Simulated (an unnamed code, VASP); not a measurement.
**Cd: VASP beside the unnamed code**

```
CELL_PARAMETERS angstrom
-1.69587 1.69587 1.69587
1.69587 -1.69587 1.69587
1.69587 1.69587 -1.69587
ATOMIC_POSITIONS crystal
Cd 0.00000 0.00000 0.00000
```

Alike in both runs: task single point; functional LDA; k mesh 14 × 14 × 14; occupations fermi-dirac, width 0.1 eV; no spin polarisation.

```csv
,VASP,unnamed code
version,VASP 6.6.1,unnamed code
potentials or method,"VASP PAW LDA potentials, release 64 (Cd), cutoff 520 eV","plane waves (420 eV) with PAW, scalar-relativistic"
valence electrons in the cell,12,20
```

```tsv
	VASP	unnamed code	unnamed code less VASP
pressure (GPa)	3.4	2.7	-0.69
```

LDA's correlation is that of Perdew and Zunger in VASP and of Perdew and Wang (1992) in the unnamed code. VASP's potentials hold 12 valence electrons a cell and the unnamed code's 20, so a difference there can come from the potentials and not from the codes.

Run times:

- unnamed code: 1.5 s of wall time on 2 threads of an AMD EPYC 7R13 (Zen 3).

Each time is that of a single run on a host shared with other jobs, which can slow it. A time includes anything else that the run computed. The unnamed code was a development build.
